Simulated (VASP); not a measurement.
## BSbH2: single point with PBE+D3(BJ)

The system is BSbH2, a slab with vacuum.

```
B Sb H
1.0
     3.73163    0.00000    0.00000
    -1.86582    3.23169    0.00000
     0.00000    0.00000   32.00000
B Sb H
1 1 2
Direct
  0.33333 0.66667 0.50961
  0.66667 0.33333 0.48974
  0.33333 0.66667 0.54733
  0.66667 0.33333 0.43612
```

| Item | Value |
| --- | --- |
| Program | VASP 6.6.1 |
| Task | single point |
| Functional | PBE |
| Dispersion | D3(BJ) |
| Potentials or basis | VASP PAW PBE potentials, release 64 (B, Sb, H) |
| Cutoff | 420 eV |
| k mesh | 9 × 9 × 1 |
| Occupations | gaussian, width 0.02 eV |
| Spin | no spin polarisation |
| Dipole correction | yes |
| Further INCAR settings | ALGO = Normal; EDIFF = 1e-06; NBANDS = 13; NELMDL = -8 |

| Item | Value |
| --- | --- |
| Largest force | 0.104 eV/Å |
| Band gap on the k mesh | 2.69 eV, direct |
| Dispersion energy per atom | -0.097 eV |

Forces on the atoms (eV/Å):
```
B    0.000  0.000  0.011
Sb   0.000  0.000  0.081
H    0.000  0.000  0.012
H    0.000  0.000 -0.104
```

Levels at points of the mesh, in eV from the valence-band top:
```tsv
k point	band 3	band 4	band 5	band 6	band 7	band 8
(0.00, 0.00, 0.00)	-2.53	0.00	0.00	2.69	3.71	4.41
```

Run time: 64 s on 1 thread of Intel(R) Xeon(R) 6975P-C (Granite Rapids), on a shared host, peak memory 0.44 GiB.

Caveat: spin-orbit coupling is left out, which moves the levels of the heavy elements.
